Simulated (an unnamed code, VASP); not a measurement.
**Two plane-wave programs on Os**

```
CELL_PARAMETERS angstrom
4.85652 0.00000 0.00000
0.00000 4.85652 0.00000
0.00000 0.00000 4.85652
ATOMIC_POSITIONS crystal
Os 0.50000 0.50000 0.50000
Os 0.00000 0.00000 0.00000
Os 0.25000 0.00000 0.50000
Os 0.50000 0.25000 0.00000
Os 0.50000 0.75000 0.00000
Os 0.75000 0.00000 0.50000
Os 0.00000 0.50000 0.75000
Os 0.00000 0.50000 0.25000
```

Alike in both runs: task relaxation of cell and atoms; functional PBE; k mesh 4 × 4 × 4; occupations gaussian, width 0.1 eV; no spin polarisation.

|  | VASP | unnamed code |
| --- | --- | --- |
| version | VASP 6.6.1 | unnamed code |
| potentials or method | VASP PAW PBE potentials, release 64 (Os) | scalar-relativistic, plane waves, PAW |
| plane-wave cutoff (eV) | 600 | 420 |
| valence electrons in the cell | 64 | 128 |

|  | VASP | unnamed code | unnamed code less VASP |
| --- | --- | --- | --- |
| gap on the k mesh at the Fermi level, each at its own relaxed structure (eV) | none | none | - |
| relaxed volume (Å³/atom) | 14.75 | 14.74 | -0.003 |
| relaxed length of the cell vector where the two differ most in proportion (Å) | 4.904 | 4.904 | -0.0003 |

A gap of «none» marks a metal or a gap that the smearing closes. VASP's potentials hold 64 valence electrons a cell and the unnamed code's 128, so a difference there can come from the potentials and not from the codes.

Neither program's run includes spin-orbit coupling.
